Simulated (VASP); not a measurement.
# Co (P6_3/mmc) in VASP: settings compared

Co is run at these levels: PBEsol, PBE; tasks: relaxation of cell and atoms.

Everything below comes from runs of VASP 6.6.1. Logs are shortened: lines on timing, memory, paths and dates and some standing lists are left out, and cuts for length are marked.

## 1. The cell of the first run

Symmetry: P6_3/mmc, No. 194, hexagonal system. Conventional cell: a = 2.472 Å, b = 2.472 Å, c = 4.021 Å, α = 90.00°, β = 90.00°, γ = 120.00°. Within 3.3 Å of Co (site symmetry -6m2) lie 12 Co at 2.47 Å.

## 2. Relaxation of cell and atoms, PBEsol, collinear spin, ferromagnetic start

File INCAR:

```
SYSTEM = Co
PREC = Accurate ; ENCUT = 600
EDIFF = 1E-6 ; ISMEAR = -1
SIGMA = 0.05 ; LREAL = .False.
LASPH = .True. ; NELM = 150
ALGO = Normal ; ISIF = 3
LWAVE = .False. ; LCHARG = .False.
ISPIN = 2 ; MAGMOM = 2 2
LORBIT = 11 ; LMAXMIX = 4
GGA = PS ; IBRION = 2
NSW = 80 ; EDIFFG = -0.02
```

File KPOINTS:

```
Automatic mesh
0
Gamma
  12 12 7
  0 0 0
```

File POSCAR:

```
Co
1.0
    2.4719999032      0.0000000000      0.0000000000
   -1.2359999516      2.1408147143      0.0000000000
    0.0000000000      0.0000000000      4.0211440800
Co
2
Direct
    0.6666666667      0.3333333333      0.7500000000
    0.3333333333      0.6666666667      0.2500000000
```

Potentials or basis: VASP PAW PBE potentials, release 64 (Co).

On the command line:

```
$ cat potpaw_PBE.64/Co/POTCAR > POTCAR
$ mpirun -np 1 vasp_std > vasp.out
```

OUTCAR:

```text
SYSTEM = Co
   PREC = Accurate
   ENCUT = 600
   EDIFF = 1E-6
   ISMEAR = -1
   LREAL = .False.
   LASPH = .True.
   NELM = 150
   ISIF = 3
   ISPIN = 2
   LORBIT = 11
   GGA = PS
   IBRION = 2
   NSW = 80
   EDIFFG = -0.02

 ion  position               nearest neighbor table
   1  0.667  0.333  0.750-   2 2.47   2 2.47   2 2.47   2 2.47   2 2.47   2 2.47
   2  0.333  0.667  0.250-   1 2.47   1 2.47   1 2.47   1 2.47   1 2.47   1 2.47

  LATTYP: Found a hexagonal cell.
 ALAT       =     2.4719999032
 C/A-ratio  =     1.6266764715

  Lattice vectors:

 A1 = (   2.4719999032,   0.0000000000,   0.0000000000)
 A2 = (  -1.2359999516,   2.1408147143,   0.0000000000)
 A3 = (   0.0000000000,   0.0000000000,   4.0211440800)

Analysis of symmetry for initial positions (statically):
=====================================================================
 Subroutine PRICEL returns:
 Original cell was already a primitive cell.

 Routine SETGRP: Setting up the symmetry group for a
 hexagonal supercell.

 Subroutine GETGRP returns: Found 24 space group operations
 (whereof 12 operations were pure point group operations)
 out of a pool of 24 trial point group operations.

The static configuration has the point symmetry D_3d.
 The point group associated with its full space group is D_6h.

Analysis of symmetry for dynamics (positions and initial velocities):
=====================================================================
 Subroutine PRICEL returns:
 Original cell was already a primitive cell.

 Routine SETGRP: Setting up the symmetry group for a
 hexagonal supercell.

 Subroutine GETGRP returns: Found 24 space group operations
 (whereof 12 operations were pure point group operations)
 out of a pool of 24 trial point group operations.

The dynamic configuration has the point symmetry D_3d.
 The point group associated with its full space group is D_6h.

Analysis of structural, dynamic, and magnetic symmetry:
=====================================================================
 Subroutine PRICEL returns:
 Original cell was already a primitive cell.

 Routine SETGRP: Setting up the symmetry group for a
 hexagonal supercell.

 Subroutine GETGRP returns: Found 24 space group operations
 (whereof 12 operations were pure point group operations)
 out of a pool of 24 trial point group operations.

The overall configuration has the point symmetry D_3d.
 The point group associated with its full space group is D_6h.

 Subroutine INISYM returns: Found 24 space group operations
 (whereof 12 operations are pure point group operations),
 and found     1 'primitive' translations

----------------------------------------------------------------------------------------

                                     Primitive cell

  volume of cell :      21.2803

  direct lattice vectors                    reciprocal lattice vectors
     2.471999903  0.000000000  0.000000000     0.404530760  0.233555943  0.000000000
    -1.235999952  2.140814714  0.000000000     0.000000000  0.467111887  0.000000000
     0.000000000  0.000000000  4.021144080     0.000000000  0.000000000  0.248685444

  length of vectors
     2.471999903  2.471999903  4.021144080     0.467111887  0.467111887  0.248685444

  position of ions in fractional coordinates (direct lattice)
     0.666666667  0.333333333  0.750000000
     0.333333333  0.666666667  0.250000000

  ion indices of the primitive-cell ions
   primitive index   ion index
                 1           1
                 2           2

----------------------------------------------------------------------------------------

 KPOINTS: Automatic mesh

Automatic generation of k-mesh.
 Grid dimensions read from file:
 generate k-points for:   12   12    7

 Generating k-lattice:

  Cartesian coordinates                     Fractional coordinates (reciprocal lattice)
     0.033710897  0.019462995  0.000000000     0.083333333 -0.000000000  0.000000000
     0.000000000  0.038925991  0.000000000     0.000000000  0.083333333  0.000000000
     0.000000000  0.000000000  0.035526492     0.000000000  0.000000000  0.142857143

  Length of vectors
     0.038925991  0.038925991  0.035526492

  Shift w.r.t. Gamma in fractional coordinates (k-lattice)
     0.000000000  0.000000000  0.000000000

 Subroutine IBZKPT returns following result:
 ===========================================

 Found     76 irreducible k-points:

 Following reciprocal coordinates:
            Coordinates               Weight
  0.000000  0.000000  0.000000      1.000000
  0.083333  0.000000  0.000000      6.000000
  0.166667  0.000000  0.000000      6.000000
  0.250000  0.000000  0.000000      6.000000
  0.333333  0.000000  0.000000      6.000000
  0.416667  0.000000  0.000000      6.000000
[... 16 lines left out ...]
  0.250000  0.000000  0.142857     12.000000
  0.333333  0.000000  0.142857     12.000000
 [... further k-points ...]
[... 31 lines left out ...]
   EMIN   =  10.00;   EMAX   =-10.00  energy-range for DOS
   EFERMI =   0.00;   METHOD = LEGACY
   ISMEAR =    -1;   SIGMA  =   0.05  broadening in eV -4-tet -1-fermi 0-gaus
   EFERMI_NEDOS =   21; number of points for ismear=-14 and -15
   IALGO  =     38    algorithm
   IMIX   =      4    mixing-type and parameters
     AMIX     =   0.40;   BMIX     =  1.00
     AMIX_MAG =   1.60;   BMIX_MAG =  1.00
  volume/ion in A,a.u.               =      10.64        71.80
  Fermi-wavevector in a.u.,A,eV,Ry     =   1.548246  2.925761 32.614055  2.397065
  Thomas-Fermi vector in A             =   2.653224
   LORBIT       =     11    0 simple, 1 ext, 2 COOP (PROOUT), +10 PAW based schemes
   GGA     = PS    functional components
   LHFCALC =     F    Hartree Fock is set to
   AEXX    =    0.0000 exact exchange contribution
   IVDW    =     0    specifies the selected vdW correction
   LEPSILON=     F    determine dielectric tensor
   LRPA    =     F    only Hartree local field effects (RPA)
 conjugate gradient relaxation of ions
 spin polarized calculation
  energy-cutoff  :      600.00
  volume of cell :       21.28
 maximum number of plane-waves:       744
 NGX is ok and might be reduce to    20

--------------------------------------- Ionic step        1  -------------------------------------------

 number of electron      17.9999997 magnetization       3.1832735

 Free energy of the ion-electron system (eV)
  ---------------------------------------------------
  ext. energy  EPLUGINS =         0.00000000
  ---------------------------------------------------
  free energy    TOTEN  =       -15.46109591 eV

  energy without entropy =      -15.44514408  energy(sigma->0) =      -15.45312000

------------------------ aborting loop because EDIFF is reached ----------------------------------------

  FORCE on cell =-STRESS in cart. coord.  units (eV):
  Direction    XX          YY          ZZ          XY          YZ          ZX
  --------------------------------------------------------------------------------------
  -------------------------------------------------------------------------------------
  Total       -0.7620348     -0.7620348     -1.1343276      0.0000000     -0.0000000     -0.0000000
  in kB      -57.3730861    -57.3730861    -85.4027629      0.0000000     -0.0000000     -0.0000000
  external PRESSURE =     -66.7163117 kB  Pullay stress =       0.0000000 kB
[... 129 lines left out ...]
  energy  without entropy=      -15.4599887537  energy(sigma->0) =      -15.46776996

--------------------------------------- Ionic step        5  -------------------------------------------

 number of electron      18.0000002 magnetization       3.1017557

 Free energy of the ion-electron system (eV)
  ---------------------------------------------------
  ext. energy  EPLUGINS =         0.00000000
  ---------------------------------------------------
  free energy    TOTEN  =       -15.47578474 eV

  energy without entropy =      -15.46030791  energy(sigma->0) =      -15.46804632

 E-fermi :  10.7918     XC(G=0): -13.8801

 val. band max:       10.7892667390   @ k =   0.2500   0.0000   0.0000
 cond. band min:      10.7958854106   @ k =   0.2500   0.0000   0.0000
 fundamental gap:      0.0066186716
 Fermi energy:        10.7918224817

 spin component 1

 k-point     1 :       0.0000    0.0000    0.0000
  band No.  band energies     occupation
      1       1.5284      1.00000
      2       5.4187      1.00000
      3       8.1565      1.00000
      4       8.1686      1.00000
      5       8.1686      1.00000
      6       8.5141      1.00000
      7       8.5141      1.00000
      8       8.8872      1.00000
      9       8.8872      1.00000
     10      10.0947      1.00000
     11      10.0947      1.00000
     12      10.6668      0.92417
     13      17.6391      0.00000
     14      33.1122      0.00000
     15      36.1574      0.00000
[... 399 lines left out ...]
      1       4.8686      1.00000
      2       6.2125      1.00000
      3       6.6157      1.00000
      4       7.4176      1.00000
      5       8.2233      1.00000
      6       8.2560      1.00000
      7       8.7276      1.00000
      8       9.7008      1.00000
      9       9.7600      1.00000
     10       9.8396      1.00000
     11      10.2665      0.99997
     12      15.3745      0.00000
     13      19.9862      0.00000
     14      21.5628      0.00000
     15      26.8601      0.00000

 [... further k-points ...]

 spin component 2

 k-point     1 :       0.0000    0.0000    0.0000
  band No.  band energies     occupation
      1       1.5957      1.00000
      2       6.3475      1.00000
      3       9.7228      1.00000
      4       9.7264      1.00000
      5       9.7264      1.00000
      6      10.1249      1.00000
      7      10.1249      1.00000
      8      10.5638      0.98965
      9      10.5638      0.98965
     10      10.6933      0.87756
     11      11.8854      0.00000
     12      11.8854      0.00000
     13      18.6465      0.00000
     14      32.9554      0.00000
     15      36.3368      0.00000
[... 443 lines left out ...]
  FREE ENERGIE OF THE ION-ELECTRON SYSTEM (eV)
  ---------------------------------------------------
  free  energy   TOTEN  =       -15.4757847377 eV

  energy  without entropy=      -15.4603079106  energy(sigma->0) =      -15.46804632

 reached required accuracy - stopping structural energy minimisation

 total charge

# of ion       s       p       d       tot
------------------------------------------
    1        0.510   0.570   7.295   8.375
    2        0.510   0.570   7.295   8.375
--------------------------------------------------
tot          1.020   1.140  14.590  16.749

 magnetization (x)

# of ion       s       p       d       tot
------------------------------------------
    1       -0.015  -0.051   1.623   1.557
    2       -0.015  -0.051   1.623   1.557
--------------------------------------------------
tot         -0.030  -0.102   3.246   3.114
```

Run time: 70 s. Hardware: 1 thread of AMD EPYC 9R45 (Zen 5), shared host; peak memory 0.15 GiB.

Results:

```yaml
Free_energy: -15.4758 eV
Relaxed_volume: 10.32 Å³/atom
Relaxed_cell: a = 2.453 Å, b = 2.453 Å, c = 3.958 Å, α = 90.00°, β = 90.00°, γ = 120.00°
Space_group_after_relaxing_to_0.1_Å: P6_3/mmc (No. 194)
Energy_gained_by_relaxing: 7.3 meV/atom
Ionic_steps: 5
Pressure_after_relaxing: 0.1 GPa
Net_moment: 3.10 μB per cell
Site_moments: Co +1.56 μB
Valence_electrons_inside_the_program's_atomic_spheres: Co 8.38
```

Step by step:
| step | energy change (eV) | largest force (eV/Å) | pressure (GPa) | volume (Å³) |
| --- | --- | --- | --- | --- |
| 1 | 0.0000 | 0.0000 | -6.67 | 21.28 |
| 2 | 0.0036 | 0.0000 | 8.68 | 19.94 |
| 3 | -0.0145 | 0.0000 | 0.07 | 20.63 |
| 4 | -0.0145 | 0.0000 | 0.23 | 20.62 |
| 5 | -0.0147 | 0.0000 | 0.10 | 20.63 |

Final structure:
```xyz
2
Lattice="2.4534 0.0000 0.0000 -1.2267 2.1247 0.0000 0.0000 0.0000 3.9578" Properties=species:S:1:pos:R:3 pbc="T T T"
Co    1.2267    0.7082    2.9684
Co    0.0000    1.4165    0.9895
```

Levels at points of the mesh, in eV from the Fermi level:
Spin up:
```csv
k point,band 8,band 9,band 10,band 11,band 12,band 13,band 14,band 15
"(0.00, 0.00, 0.00)",-1.90,-1.90,-0.70,-0.70,-0.13,6.85,22.32,25.37
"(0.50, 0.00, 0.00)",-0.57,-0.45,-0.40,1.45,3.57,10.08,10.79,13.22
```
Spin down:
| k point | band 3 | band 4 | band 5 | band 6 | band 7 | band 8 | band 9 | band 10 | band 11 | band 12 |
| --- | --- | --- | --- | --- | --- | --- | --- | --- | --- | --- |
| (0.00, 0.00, 0.00) | -1.07 | -1.07 | -1.07 | -0.67 | -0.67 | -0.23 | -0.23 | -0.10 | 1.09 | 1.09 |
| (0.50, 0.00, 0.00) | -3.50 | -1.95 | -1.24 | -1.12 | -0.67 | 1.23 | 1.38 | 1.41 | 2.69 | 4.55 |

Caveat: the PAW data sets were made with another functional, which shifts forces and pressure a little.

## 3. Relaxation of cell and atoms, PBE, collinear spin, ferromagnetic start

File INCAR:

```
SYSTEM = Co
PREC     = Accurate       ! precision mode
ENCUT    = 600            ! plane-wave cutoff, eV
EDIFF    = 1E-6           ! SCF threshold, eV
ISMEAR   = -1             ! smearing method
SIGMA    = 0.05           ! smearing width, eV
LREAL    = .False.        ! projectors in reciprocal space
LASPH    = .True.         ! aspherical terms in the spheres
NELM     = 150            ! most SCF steps
ALGO     = Normal         ! electronic algorithm
ISIF     = 3              ! what is computed and relaxed
LWAVE    = .False.        ! write WAVECAR
LCHARG   = .False.        ! write CHGCAR
ISPIN    = 2              ! spin polarisation
MAGMOM   = 2 2            ! initial moments
LORBIT   = 11             ! projections on sites
LMAXMIX  = 4              ! l up to which the mixer works
GGA      = PE             ! functional
IBRION   = 2              ! ionic algorithm
NSW      = 80             ! ionic steps
EDIFFG   = -0.02          ! ionic threshold
```

KPOINTS is that of step 2.

POSCAR is that of step 2.

Potentials or basis: VASP PAW PBE potentials, release 64 (Co).

On the command line:

```
$ cat potpaw_PBE.64/Co/POTCAR > POTCAR
$ mpirun -np 1 vasp_std > vasp.out
```

It took 59 s on 1 thread of AMD EPYC 9R45 (Zen 5), shared host; peak memory 0.15 GiB.

Results (log left out):

```
Free energy                                           : -14.0735 eV
Relaxed volume                                        : 10.83 Å³/atom
Relaxed cell                                          : a = 2.494 Å, b = 2.494 Å, c = 4.021 Å, α = 90.00°, β = 90.00°, γ = 120.00°
Space group after relaxing (to 0.1 Å)                 : P6_3/mmc (No. 194)
Energy gained by relaxing                             : 2.8 meV/atom
Ionic steps                                           : 4
Pressure after relaxing                               : 0.0 GPa
Net moment                                            : 3.23 μB per cell
Site moments                                          : Co +1.64 μB
Valence electrons inside the program's atomic spheres : Co 8.28
```

Stress tensor (GPa, compression positive):
```
 0.01  0.00  0.00
 0.00  0.01  0.00
 0.00  0.00 -0.08
```

The path:
| step | energy change (eV) | largest force (eV/Å) | pressure (GPa) | volume (Å³) |
| --- | --- | --- | --- | --- |
| 1 | 0.0000 | 0.0000 | 3.83 | 21.28 |
| 2 | -0.0007 | 0.0000 | -3.70 | 22.07 |
| 3 | -0.0053 | 0.0000 | -0.22 | 21.68 |
| 4 | -0.0056 | 0.0000 | -0.02 | 21.66 |

Final structure:
```xyz
2
Lattice="2.4940 0.0000 0.0000 -1.2470 2.1599 0.0000 0.0000 0.0000 4.0213" Properties=species:S:1:pos:R:3 pbc="T T T"
Co    1.2470    0.7200    3.0160
Co    0.0000    1.4399    1.0053
```

Levels at points of the mesh, in eV from the Fermi level:
Spin up:
```tsv
k point	band 8	band 9	band 10	band 11	band 12	band 13	band 14	band 15
(0.00, 0.00, 0.00)	-1.94	-1.94	-0.82	-0.82	-0.03	6.42	21.96	24.51
(0.50, 0.00, 0.00)	-0.70	-0.59	-0.55	1.31	3.32	9.73	10.38	12.78
```
Spin down:
| k point | band 3 | band 4 | band 5 | band 6 | band 7 | band 8 | band 9 | band 10 | band 11 | band 12 |
| --- | --- | --- | --- | --- | --- | --- | --- | --- | --- | --- |
| (0.00, 0.00, 0.00) | -0.95 | -0.94 | -0.94 | -0.57 | -0.57 | -0.17 | -0.17 | -0.10 | 1.06 | 1.06 |
| (0.50, 0.00, 0.00) | -3.23 | -1.85 | -1.12 | -1.01 | -0.59 | 1.19 | 1.33 | 1.36 | 2.55 | 4.31 |

## 4. Relaxation of cell and atoms, PBE, collinear spin, ferromagnetic start, target pressure 5 GPa, at which the enthalpy is minimised

File INCAR:

```
PREC = Accurate
ENCUT = 600
EDIFF = 1E-7
ISMEAR = -1
SIGMA = 0.05
LREAL = False
LASPH = True
NELM = 150
ALGO = Normal
ISIF = 3
LWAVE = False
LCHARG = False
ISPIN = 2
MAGMOM = 2 2
LORBIT = 11
LMAXMIX = 4
GGA = PE
IBRION = 2
NSW = 80
EDIFFG = -0.02
PSTRESS = 50.0
```

File KPOINTS:

```
regular mesh
0
Gamma
  12 12 7
```

POSCAR is that of step 3.

On the command line:

```
$ cat potpaw_PBE.64/Co/POTCAR > POTCAR
$ mpirun -np 1 vasp_std > vasp.out
```

Wall time 69 s (1 thread of AMD EPYC 9R45 (Zen 5), shared host); peak memory 0.15 GiB.

The run converged. Its results:

```
Free energy                                                : -14.0664 eV
Relaxed volume                                             : 10.59 Å³/atom
Relaxed cell                                               : a = 2.476 Å, b = 2.476 Å, c = 3.989 Å, α = 90.00°, β = 90.00°, γ = 120.00°
Space group after relaxing (to 0.1 Å)                      : P6_3/mmc (No. 194)
Energy change on relaxing (the run minimises the enthalpy) : +0.8 meV/atom
Ionic steps                                                : 4
Pressure after relaxing                                    : 4.9 GPa
Net moment                                                 : 3.19 μB per cell
Site moments                                               : Co +1.61 μB
Valence electrons inside the program's atomic spheres      : Co 8.32
```

Stress tensor (GPa, compression positive):
```
4.76 0.00 0.00
0.00 4.76 0.00
0.00 0.00 5.07
```

Step by step:
```
step  energy change (eV)  largest force (eV/Å)  pressure (GPa)  volume (Å³)
   1              0.0000                0.0000            3.81        21.28
   2              0.0066                0.0000            6.45        21.04
   3              0.0036                0.0000            5.50        21.12
   4              0.0015                0.0000            4.86        21.18
```

Final structure:
```
CELL_PARAMETERS angstrom
2.47630 0.00000 0.00000
-1.23815 2.14454 0.00000
0.00000 0.00000 3.98903
ATOMIC_POSITIONS crystal
Co 0.66667 0.33333 0.75000
Co 0.33333 0.66667 0.25000
```

Levels at points of the mesh, in eV from the Fermi level:
Spin up:
```csv
k point,band 8,band 9,band 10,band 11,band 12,band 13,band 14,band 15
"(0.00, 0.00, 0.00)",-1.94,-1.94,-0.78,-0.78,-0.03,6.64,22.14,24.91
"(0.50, 0.00, 0.00)",-0.66,-0.54,-0.50,1.37,3.44,9.92,10.60,13.00
```
Spin down:
```
           k point  band 4  band 5  band 6  band 7  band 8  band 9  band 10  band 11
(0.00, 0.00, 0.00)   -0.99   -0.99   -0.60   -0.60   -0.20   -0.20    -0.09     1.08
(0.50, 0.00, 0.00)   -1.90   -1.17   -1.05   -0.62    1.21    1.36     1.38     2.61
```

Caveat: the cell is relaxed towards a set pressure, so the run minimises the enthalpy, not the energy.

## 5. Overview

| level | cell | gap on the mesh (eV) | pressure (GPa) | moment (μB) | relaxed volume (Å³/atom) |
| --- | --- | --- | --- | --- | --- |
| PBEsol | relaxed | none | 0.1 | 3.10 | 10.32 |
| PBE | relaxed | none | 0.0 | 3.23 | 10.83 |
| PBE | relaxed to 5 GPa | none | 4.9 | 3.19 | - |

Alike in all rows: task relaxation of cell and atoms; potentials or basis VASP PAW PBE potentials, release 64 (Co); spin collinear, ferromagnetic start; k mesh 12 × 12 × 7; cutoff (eV) 600; smearing fermi-dirac 0.05 eV.

Caveats: the PAW data sets were made with another functional, which shifts forces and pressure a little (at least some runs); the cell is relaxed towards a set pressure, so the run minimises the enthalpy, not the energy (at least some runs).

Absolute energies hang on the potentials; compare differences alone.
